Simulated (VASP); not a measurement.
A run of VASP 6.6.1 is set up as follows.

INCAR

```
  PREC = Accurate
  ENCUT = 600
  EDIFF = 1E-6
  ISMEAR = 0
  SIGMA = 0.15
  LREAL = False
  LASPH = True
  NELM = 120
  ALGO = Normal
  ISIF = 2
  LWAVE = False
  LCHARG = False
  GGA = PE
  NBANDS = 26
  GGA_COMPAT = False
```

File KPOINTS:

```
Automatic mesh
0
Gamma
  3 3 3
```

Contents of POSCAR:

```
Hg2H3F
1.0
    4.8797866223      0.0000000000      0.0000000000
   -2.4398933111      4.2260191799      0.0000000000
    0.0000000000      0.0000000000      3.4323078745
Hg H F
2 3 1
Direct
    0.6666666667      0.3333333333      0.9511349106
    0.3333333333      0.6666666667      0.9511349106
    0.5000000000      0.5000000000      0.4439274970
    0.5000000000      0.0000000000      0.4439274970
    0.0000000000      0.5000000000      0.4439274970
    0.0000000000      0.0000000000      0.9595846378
```

Potentials or basis: VASP PAW PBE potentials, release 64 (Hg, H, F).

The run is started by

```sh
$ cat potpaw_PBE.64/Hg/POTCAR potpaw_PBE.64/H/POTCAR potpaw_PBE.64/F/POTCAR > POTCAR
$ mpirun -np 1 vasp_std > vasp.out
```

Q: Predict the pressure.

A: 0.3 GPa.

Q: Predict the largest force.

A: 0.038 eV/Å.

Q: Estimate the band gap on the k mesh.

A: Zero (filled and empty bands touch).

Stress tensor (GPa, compression positive):
```
0.35 0.00 0.00
0.00 0.35 0.00
0.00 0.00 0.18
```

Caveat: the k points lie up to 0.61 Å⁻¹ apart; spin-orbit coupling is left out, which moves the levels of the heavy elements.

The PBE single point behind this (6 atoms in its input) took 28 s (wall time) on one MPI rank of Intel Xeon 8481C. The host was shared with other jobs, which can slow a run.
